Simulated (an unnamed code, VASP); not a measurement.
# One calculation of BN, two programs

```
B N
1.0
     4.36520    0.00000    0.00000
     0.00000    4.36520    0.00000
     0.00000    0.00000    2.38580
B N
4 4
Direct
  0.17413 0.82587 0.50000
  0.32587 0.32587 0.00000
  0.67413 0.67413 0.00000
  0.82587 0.17413 0.50000
  0.81239 0.81239 0.50000
  0.31239 0.68761 0.00000
  0.68761 0.31239 0.00000
  0.18761 0.18761 0.50000
```

Alike in both runs: task single point; functional PBEsol; k mesh 6 × 6 × 10; occupations gaussian, width 0.05 eV; no spin polarisation.

|  | VASP | unnamed code |
| --- | --- | --- |
| version | VASP 6.6.1 | unnamed code |
| potentials or method | VASP PAW PBE potentials, release 64 (B, N) | scalar-relativistic, plane waves, PAW |
| plane-wave cutoff (eV) | 520 | 520 |
| valence electrons in the cell | 32 | 32 |

The unnamed code gave:

```
gap on the k mesh at the Fermi level (eV) : 4.55
least direct gap on the mesh (eV)         : 5.90
rms of the force components (eV/Å)        : 0.315
```

Q: Which values does VASP return?

A: gap on the k mesh at the Fermi level (eV): 4.53; least direct gap on the mesh (eV): 5.89; rms of the force components (eV/Å): 0.323.

VASP's potentials were made for PBE, not for PBEsol, and the unnamed code warns of the same on its side. Atom by atom the forces differ by 0.009 eV/Å (rms over components).

Run times:

|  | VASP | unnamed code |
| --- | --- | --- |
| wall time | not given | 7.3 s |
| run on | 1 core | 2 threads |
| processor | Intel Xeon Platinum 8375C (Ice Lake) | Arm Neoverse N1 |
| launch command | `mpirun -np 1 vasp_std > vasp.out` | `dft run input.yaml --threads 2 --pin off --max-ram 4096MiB --backend cpu --events-out ev --progress --plain --runs-dir out` |

Each run was timed once on a host shared with other jobs, which can slow it. A run may also have computed things that aren't shown. The unnamed code was a development build.
